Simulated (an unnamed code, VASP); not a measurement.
HfF5: VASP beside the unnamed code

INCAR

```
ALGO = Normal ; EDIFF = 1E-6
EDIFFG = -0.04 ; ENCUT = 600
GGA = PE ; IBRION = 2
ISIF = 3 ; ISMEAR = 0
LASPH = T ; LCHARG = F
LREAL = F ; LWAVE = F
NELM = 100 ; NSW = 90
PREC = Accurate ; SIGMA = 0.1
```

File KPOINTS:

```
k-points
0
Gamma
  4 4 4
```

File POSCAR:

```
HfF5
1.0
    3.7725858800      0.0000000000      0.0000000000
    0.0000000000      4.0567594200      0.0000000000
    0.0000000000      0.0000000000      5.0425377200
Hf F
1 5
Direct
    0.0000000000      0.5000000000      0.5000000000
    0.0000000000      0.5000000000      0.1097007900
    0.0000000000      0.5000000000      0.8902992100
    0.5000000000      0.5000000000      0.5000000000
    0.0000000000      0.0000000000      0.1821982400
    0.0000000000      0.0000000000      0.8178017600
```

Input for the unnamed code:

```yaml
crystal:
  lattice:
    - [3.77258588, 0.0, 0.0]
    - [0.0, 4.05675942, 0.0]
    - [0.0, 0.0, 5.04253772]
  atoms:
    - { symbol: Hf, position: [0.0, 0.5, 0.5] }
    - { symbol: F, position: [0.0, 0.5, 0.10970079] }
    - { symbol: F, position: [0.0, 0.5, 0.89029921] }
    - { symbol: F, position: [0.5, 0.5, 0.5] }
    - { symbol: F, position: [0.0, 0.0, 0.18219824] }
    - { symbol: F, position: [0.0, 0.0, 0.81780176] }
basis:
  ecutwfc: 420
kpoints:
  mp_grid: { grid: [4, 4, 4] }
hamiltonian:
  xc: pbe
scf:
  occupations: { method: gaussian, width: 0.1 }
  lower_state_search: "off"
output:
  forces: true
  stress: true
  eigenvalues: true
relax:
  adjacent_minimum: "off"
  f_tol: 0.04
  max_steps: 70
  cell: { stress_tol: 0.4 }
```

Alike in both runs: task relaxation of cell and atoms; functional PBE; k mesh 4 × 4 × 4; occupations gaussian, width 0.1 eV; no spin polarisation.

```csv
,VASP,unnamed code
version,VASP 6.6.1,unnamed code
potentials or method,"VASP PAW PBE potentials, release 64 (Hf_pv, F), cutoff 600 eV","scalar-relativistic, plane waves, PAW"
valence electrons in the cell,45,61
```

```tsv
	VASP	unnamed code	unnamed code less VASP
gap on the k mesh at the Fermi level, each at its own relaxed structure (eV)	none	none	-
relaxed volume (Å³/atom)	17.08	19.27	+2.190
relaxed length of the cell vector where the two differ most in proportion (Å)	6.309	7.017	+0.7080
```

A gap of «none» marks a metal or a gap that the smearing closes. One of these differences is far larger than is usual between the two programs; its cause wasn't traced. VASP's potentials hold 45 valence electrons a cell and the unnamed code's 61, so a difference there can come from the potentials and not from the codes.

The k mesh is coarse, so the values compare programs but aren't converged. Neither program's run includes spin-orbit coupling. Noted on VASP's run: the standard files for N, O and F lose accuracy on very short bonds; the volume moved by over 15 %.

Cost of the runs:

|  | VASP | unnamed code |
| --- | --- | --- |
| wall time | not given | 153 s |
| run on | 1 core | 1 thread |
| processor | Intel Xeon 8259CL | Intel Xeon Platinum 8259CL (Skylake/Cascade Lake) |
| launch command | `mpirun -np 1 vasp_std > vasp.out` | `dft run input.yaml --threads 1 --pin off --max-ram 2560MiB --backend cpu --events-out ev --progress --plain --runs-dir out` |

Each run was timed once on a host shared with other jobs, which can slow it. The unnamed code's time covers its whole relaxation, of 21 steps. The unnamed code was a development build. These times show the scale of the cost.
